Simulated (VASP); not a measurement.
# Al3CrN4 (Pm-3m) in VASP: notebook

Al3CrN4 is run at these levels: PBE; tasks: single point, relaxation of cell and atoms.

Everything below comes from runs of VASP 6.6.1. Logs are shortened: lines on timing, memory, paths and dates and some standing lists are left out, and cuts for length are marked.

### Step 1. The cell of the first run

It takes space group Pm-3m (No. 221, cubic). The conventional cell has a = 4.105 Å, b = 4.105 Å, c = 4.105 Å, α = 90.00°, β = 90.00°, γ = 90.00°. Al (site symmetry 4/mmm) has 6 N at 2.05 Å within 2.7 Å. Cr (site symmetry m-3m) has 6 N at 2.05 Å within 2.7 Å. Within 2.7 Å of N (site symmetry m-3m) lie 6 Al at 2.05 Å. Within 2.7 Å of N (site symmetry 4/mmm) lie 4 Al at 2.05 Å and 2 Cr at 2.05 Å.

### Step 2. Single point, PBE, collinear spin, ferromagnetic start

File INCAR:

```
SYSTEM = Al3CrN4
PREC     = Accurate       ! precision mode
ENCUT    = 600            ! plane-wave cutoff, eV
EDIFF    = 1E-6           ! SCF threshold, eV
ISMEAR   = 0              ! smearing method
SIGMA    = 0.1            ! smearing width, eV
LREAL    = .False.        ! projectors in reciprocal space
LASPH    = .True.         ! aspherical terms in the spheres
NELM     = 200            ! most SCF steps
ALGO     = Normal         ! electronic algorithm
ISIF     = 2              ! what is computed and relaxed
LWAVE    = .False.        ! write WAVECAR
LCHARG   = .False.        ! write CHGCAR
ISPIN    = 2              ! spin polarisation
MAGMOM   = 0 0 0 3 0 0 0 0 ! initial moments
LORBIT   = 11             ! projections on sites
LMAXMIX  = 4              ! l up to which the mixer works
GGA      = PE             ! functional
NBANDS   = 34             ! bands
GGA_COMPAT= .False.
```

File KPOINTS:

```
regular mesh
0
Gamma
  4 4 4
  0 0 0
```

File POSCAR:

```
Al3CrN4
1.0
    4.1051339665      0.0000000000      0.0000000000
    0.0000000000      4.1051339665      0.0000000000
    0.0000000000      0.0000000000      4.1051339665
Al Cr N
3 1 4
Direct
    0.5000000000      0.0000000000      0.5000000000
    0.0000000000      0.5000000000      0.5000000000
    0.5000000000      0.5000000000      0.0000000000
    0.0000000000      0.0000000000      0.0000000000
    0.5000000000      0.5000000000      0.5000000000
    0.0000000000      0.5000000000      0.0000000000
    0.5000000000      0.0000000000      0.0000000000
    0.0000000000      0.0000000000      0.5000000000
```

Potentials or basis: VASP PAW PBE potentials, release 64 (Al, Cr_pv, N).

Launch:

```
> cat potpaw_PBE.64/Al/POTCAR potpaw_PBE.64/Cr_pv/POTCAR potpaw_PBE.64/N/POTCAR > POTCAR
> mpirun -np 1 vasp_std > vasp.out
```

OUTCAR:

```text
SYSTEM = Al3CrN4
   PREC = Accurate
   ENCUT = 600
   EDIFF = 1E-6
   ISMEAR = 0
   LREAL = .False.
   LASPH = .True.
   NELM = 200
   ISIF = 2
   ISPIN = 2
   LORBIT = 11
   GGA = PE

 ion  position               nearest neighbor table
   1  0.500  0.000  0.500-   5 2.05   7 2.05   8 2.05   7 2.05   5 2.05   8 2.05   3 2.90   4 2.90
                             2 2.90   2 2.90   3 2.90   3 2.90   3 2.90   2 2.90   4 2.90   4 2.90
   2  0.000  0.500  0.500-   5 2.05   6 2.05   8 2.05   6 2.05   8 2.05   5 2.05   3 2.90   4 2.90
                             1 2.90   1 2.90   4 2.90   3 2.90   4 2.90   1 2.90   3 2.90   4 2.90
   3  0.500  0.500  0.000-   5 2.05   6 2.05   7 2.05   5 2.05   7 2.05   6 2.05   1 2.90   2 2.90
                             1 2.90   1 2.90   4 2.90   2 2.90   1 2.90   2 2.90   4 2.90   4 2.90
   4  0.000  0.000  0.000-   6 2.05   7 2.05   8 2.05   8 2.05   6 2.05   7 2.05   1 2.90   2 2.90
                             1 2.90   2 2.90   3 2.90   2 2.90   2 2.90   1 2.90   3 2.90   3 2.90
   5  0.500  0.500  0.500-   1 2.05   2 2.05   3 2.05   3 2.05   1 2.05   2 2.05
   6  0.000  0.500  0.000-   2 2.05   3 2.05   4 2.05   2 2.05   4 2.05   3 2.05
   7  0.500  0.000  0.000-   1 2.05   3 2.05   4 2.05   1 2.05   3 2.05   4 2.05
   8  0.000  0.000  0.500-   1 2.05   2 2.05   4 2.05   4 2.05   2 2.05   1 2.05

  LATTYP: Found a simple cubic cell.
 ALAT       =     4.1051339665

  Lattice vectors:

 A1 = (   4.1051339665,   0.0000000000,   0.0000000000)
 A2 = (   0.0000000000,   4.1051339665,   0.0000000000)
 A3 = (   0.0000000000,   0.0000000000,   4.1051339665)

Analysis of symmetry for initial positions (statically):
=====================================================================
 Subroutine PRICEL returns:
 Original cell was already a primitive cell.

 Routine SETGRP: Setting up the symmetry group for a
 simple cubic supercell.

 Subroutine GETGRP returns: Found 48 space group operations
 (whereof 48 operations were pure point group operations)
 out of a pool of 48 trial point group operations.

The static configuration has the point symmetry O_h .

Analysis of symmetry for dynamics (positions and initial velocities):
=====================================================================
 Subroutine PRICEL returns:
 Original cell was already a primitive cell.

 Routine SETGRP: Setting up the symmetry group for a
 simple cubic supercell.

 Subroutine GETGRP returns: Found 48 space group operations
 (whereof 48 operations were pure point group operations)
 out of a pool of 48 trial point group operations.

The dynamic configuration has the point symmetry O_h .

Analysis of structural, dynamic, and magnetic symmetry:
=====================================================================
 Subroutine PRICEL returns:
 Original cell was already a primitive cell.

 Routine SETGRP: Setting up the symmetry group for a
 simple cubic supercell.

 Subroutine GETGRP returns: Found 48 space group operations
 (whereof 48 operations were pure point group operations)
 out of a pool of 48 trial point group operations.

The overall configuration has the point symmetry O_h .

 Subroutine INISYM returns: Found 48 space group operations
 (whereof 48 operations are pure point group operations),
 and found     1 'primitive' translations

----------------------------------------------------------------------------------------

                                     Primitive cell

  volume of cell :      69.1802

  direct lattice vectors                    reciprocal lattice vectors
     4.105133967  0.000000000  0.000000000     0.243597410  0.000000000  0.000000000
     0.000000000  4.105133967  0.000000000     0.000000000  0.243597410  0.000000000
     0.000000000  0.000000000  4.105133967     0.000000000  0.000000000  0.243597410

  length of vectors
     4.105133967  4.105133967  4.105133967     0.243597410  0.243597410  0.243597410

  position of ions in fractional coordinates (direct lattice)
     0.500000000  0.000000000  0.500000000
[... 55 lines left out ...]
  ext. energy  EPLUGINS =         0.00000000
  ---------------------------------------------------
  free energy    TOTEN  =       -62.01568312 eV

  energy without entropy =      -62.01426823  energy(sigma->0) =      -62.01497567

 E-fermi :  10.8118     XC(G=0): -12.4268

 val. band max:       10.7312682701   @ k =   0.5000   0.5000   0.5000
 cond. band min:      10.8948414414   @ k =   0.0000   0.0000   0.0000
 fundamental gap:      0.1635731713
 Fermi energy:        10.8117941295

 spin component 1

 k-point     1 :       0.0000    0.0000    0.0000
  band No.  band energies     occupation
      1     -33.8004      1.00000
      2     -33.8003      1.00000
      3     -33.8002      1.00000
      4      -7.5582      1.00000
      5      -4.1677      1.00000
      6      -4.1677      1.00000
[... 339 lines left out ...]
     31      19.9273      0.00000
     32      19.9273      0.00000
 Fermi energy:        10.8117941295

 spin component 2

 k-point     1 :       0.0000    0.0000    0.0000
  band No.  band energies     occupation
      1     -31.0769      1.00000
      2     -31.0769      1.00000
      3     -31.0769      1.00000
      4      -7.4681      1.00000
      5      -4.0762      1.00000
      6      -4.0762      1.00000
[... 339 lines left out ...]
     31      20.0045      0.00000
     32      20.0045      0.00000
 [bands above 32 left out]

------------------------ aborting loop because EDIFF is reached ----------------------------------------

  FORCE on cell =-STRESS in cart. coord.  units (eV):
  Direction    XX          YY          ZZ          XY          YZ          ZX
  --------------------------------------------------------------------------------------
  -------------------------------------------------------------------------------------
  Total       -0.1188045     -0.1188045     -0.1188045      0.0000000      0.0000000     -0.0000000
  in kB       -2.7514496     -2.7514496     -2.7514496      0.0000000      0.0000000     -0.0000000
  external PRESSURE =      -2.7514496 kB  Pullay stress =       0.0000000 kB

 VOLUME and BASIS-vectors are now :
 -----------------------------------------------------------------------------
  energy-cutoff  :      600.00
  volume of cell :       69.18
      direct lattice vectors                 reciprocal lattice vectors
     4.105133967  0.000000000  0.000000000     0.243597410  0.000000000  0.000000000
     0.000000000  4.105133967  0.000000000     0.000000000  0.243597410  0.000000000
     0.000000000  0.000000000  4.105133967     0.000000000  0.000000000  0.243597410

 POSITION                                       TOTAL-FORCE (eV/Angst)
 -----------------------------------------------------------------------------------
      2.05257      0.00000      2.05257         0.000000      0.000000      0.000000
      0.00000      2.05257      2.05257         0.000000      0.000000      0.000000
      2.05257      2.05257      0.00000         0.000000      0.000000      0.000000
      0.00000      0.00000      0.00000         0.000000      0.000000      0.000000
      2.05257      2.05257      2.05257         0.000000      0.000000      0.000000
      0.00000      2.05257      0.00000         0.000000      0.000000      0.000000
      2.05257      0.00000      0.00000         0.000000      0.000000      0.000000
      0.00000      0.00000      2.05257         0.000000      0.000000      0.000000
 -----------------------------------------------------------------------------------
    total drift:                                0.000000     -0.000000     -0.000000

  FREE ENERGIE OF THE ION-ELECTRON SYSTEM (eV)
  ---------------------------------------------------
  free  energy   TOTEN  =       -62.0156831166 eV

  energy  without entropy=      -62.0142682282  energy(sigma->0) =      -62.01497567

 total charge

# of ion       s       p       d       tot
------------------------------------------
    1        0.314   0.378   0.000   0.692
    2        0.314   0.378   0.000   0.692
    3        0.314   0.378   0.000   0.692
    4        0.308   6.389   4.185  10.883
    5        1.216   2.605   0.000   3.821
    6        1.220   2.583   0.000   3.803
    7        1.220   2.583   0.000   3.803
    8        1.220   2.583   0.000   3.803
--------------------------------------------------
tot          6.127  17.878   4.185  28.190

 magnetization (x)

# of ion       s       p       d       tot
------------------------------------------
    1        0.008   0.002   0.000   0.010
    2        0.008   0.002   0.000   0.010
    3        0.008   0.002   0.000   0.010
    4        0.013   0.020   2.625   2.658
    5        0.002   0.008   0.000   0.009
    6       -0.002   0.025   0.000   0.023
    7       -0.002   0.025   0.000   0.023
    8       -0.002   0.025   0.000   0.023
--------------------------------------------------
tot          0.034   0.109   2.625   2.768
```

Wall time 2.5 min (1 thread of Oxide Virtual Turin-like, shared host); peak memory 0.22 GiB.

What came out:

```yaml
Free_energy: -62.0157 eV
Pressure: -0.3 GPa
Band_gap_on_the_k_mesh: 0.16 eV (least direct gap 0.83 eV)
Net_moment: 2.99 μB per cell
Site_moments: Al +0.01; Cr +2.66; N +0.01, +0.02 (each value once) μB
Valence_electrons_inside_the_program's_atomic_spheres: Al 0.69; Cr 10.88; N 3.82, 3.80 (each value once)
```

Levels at points of the mesh, in eV from the valence-band top:
Spin up:
```csv
k point,band 18,band 19,band 20,band 21,band 22,band 23,band 24,band 25,band 26,band 27
"(0.00, 0.00, 0.00)",-2.38,-2.38,-1.29,-1.29,-1.29,0.30,0.30,2.82,2.82,3.48
"(0.50, 0.00, 0.00)",-2.39,-2.39,-2.29,-0.47,-0.47,0.36,2.33,5.37,5.89,5.97
"(0.50, 0.50, 0.00)",-2.44,-2.44,-0.57,-0.57,-0.47,1.19,4.54,5.37,6.78,6.85
"(0.50, 0.50, 0.50)",-2.52,-2.52,0.00,0.00,0.00,4.44,4.58,4.58,4.83,4.83
```
Spin down:
```csv
k point,band 15,band 16,band 17,band 18,band 19,band 20,band 21,band 22,band 23,band 24
"(0.00, 0.00, 0.00)",-3.29,-3.29,-1.25,-1.25,-1.25,0.16,0.16,0.16,1.71,1.71
"(0.50, 0.00, 0.00)",-4.83,-3.12,-3.12,-2.33,-2.33,0.40,1.83,2.17,2.17,3.60
"(0.50, 0.50, 0.00)",-4.66,-3.78,-2.46,-2.37,-2.37,2.19,2.19,2.49,2.58,5.56
"(0.50, 0.50, 0.50)",-2.61,-2.61,-2.41,-2.41,-2.41,2.72,2.72,2.72,4.52,4.97
```

Caveat: a cell with one magnetic atom can't hold antiferromagnetic order, which such compounds often take. A k mesh can miss the band edges.

(Part 1 of 2 ends here.)

The gap in the log of VASP goes by the Fermi energy; the results here count the filled bands.